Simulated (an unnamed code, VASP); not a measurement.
**NiO in VASP and in the unnamed code**

File POSCAR:

```
NiO
1.0
    2.0942984958      2.0942984958      0.0000000000
   -2.0942984958      2.0942984958      0.0000000000
    0.0000000000      0.0000000000      4.3561408712
Ni O
2 2
Direct
    0.0000000000      0.0000000000      0.0000000000
    0.5000000000      0.5000000000      0.5000000000
    0.5000000000      0.5000000000      0.0000000000
    0.0000000000      0.0000000000      0.5000000000
```

The input INCAR.step1:

```
ALGO = Normal
EDIFF = 1E-4
ENCUT = 520
GGA = PE
ISMEAR = 0
ISPIN = 2
LASPH = True
LCHARG = False
LMAXMIX = 4
LREAL = False
LWAVE = True
MAGMOM = 1.84 1.84 0.31 0.31
NBANDS = 28
NELM = 150
PREC = Accurate
SIGMA = 0.02
```

Contents of INCAR.step2:

```
ALGO = Normal
EDIFF = 1E-6
ENCUT = 520
ISIF = 2
ISMEAR = 0
ISPIN = 2
ISTART = 1
LASPH = True
LCHARG = True
LELF = True
LMAXMIX = 4
LMIXTAU = True
LORBIT = 11
LREAL = False
LVHAR = True
LWAVE = False
MAGMOM = 1.84 1.84 0.31 0.31
METAGGA = R2SCAN
NBANDS = 28
NELM = 150
PREC = Accurate
SIGMA = 0.02
```

Contents of KPOINTS:

```
k-points
0
Gamma
  10 10 8
```

Input for the unnamed code:

```yaml
crystal:
  lattice:
    - [2.0942984958, 2.0942984958, 0.0]
    - [-2.0942984958, 2.0942984958, 0.0]
    - [0.0, 0.0, 4.3561408712]
  atoms:
    - { symbol: Ni, position: [0.0, 0.0, 0.0], spin: 1.84 }
    - { symbol: Ni, position: [0.5, 0.5, 0.5], spin: 1.84 }
    - { symbol: O, position: [0.5, 0.5, 0.0], spin: 0.31 }
    - { symbol: O, position: [0.0, 0.0, 0.5], spin: 0.31 }
basis:
  ecutwfc: 500
kpoints:
  mp_grid: { grid: [10, 10, 8] }
hamiltonian:
  xc: r2scan
scf:
  occupations: { method: gaussian, width: 0.02 }
output:
  forces: true
  stress: true
  eigenvalues: true
  populations: true
magnetization:
  spin_polarized: true
```

Change from the starting cell: strain along c alone, the other axes held, atoms relaxed: +4.0 %.

Alike in both runs: task single point; functional r2SCAN; k mesh 10 × 10 × 8; occupations gaussian, width 0.02 eV; collinear spin.

```csv
,VASP,unnamed code
version,VASP 6.6.1,unnamed code
potentials or method,"VASP PAW PBE potentials, release 64 (Ni, O)","scalar-relativistic, plane waves, PAW"
plane-wave cutoff (eV),520,500
valence electrons in the cell,32,48
```

|  | VASP | unnamed code | unnamed code less VASP |
| --- | --- | --- | --- |
| gap on the k mesh at the Fermi level (eV) | 0.60 | 0.68 | +0.085 |
| least direct gap on the mesh (eV) | 1.36 | 1.44 | +0.083 |
| pressure (GPa) | -7.2 | -7.2 | +0.01 |
| traceless stress, the component that is largest in VASP (GPa) | -4.97 | -4.95 | +0.014 |
| net moment per atom (μB) | 1.00 | 1.00 | 0.000 |
| size of the moment on the site where the two differ most (μB) | 1.70 | 1.67 | -0.026 |

VASP's potentials were made for PBE, not for r2SCAN. Site moments also hang on the region over which each program counts them. VASP's potentials hold 32 valence electrons a cell and the unnamed code's 48, so a difference there can come from the potentials and not from the codes. The unnamed code's warnings: stability check not made.

Run times:

|  | VASP | unnamed code |
| --- | --- | --- |
| wall time | not given | 101 s |
| run on | 1 core | 1 thread |
| processor | virtual AMD Turin | Intel Xeon Platinum 8259CL (Skylake/Cascade Lake) |
| launch command | `mpirun -np 1 vasp_std > vasp.out` | `dft run input.yaml --threads 1 --pin off --max-ram 2560MiB --backend cpu --events-out ev --progress --plain --runs-dir out` |

Each run was timed once on a host shared with other jobs, which can slow it. A time includes anything else that the run computed. The unnamed code was a development build.
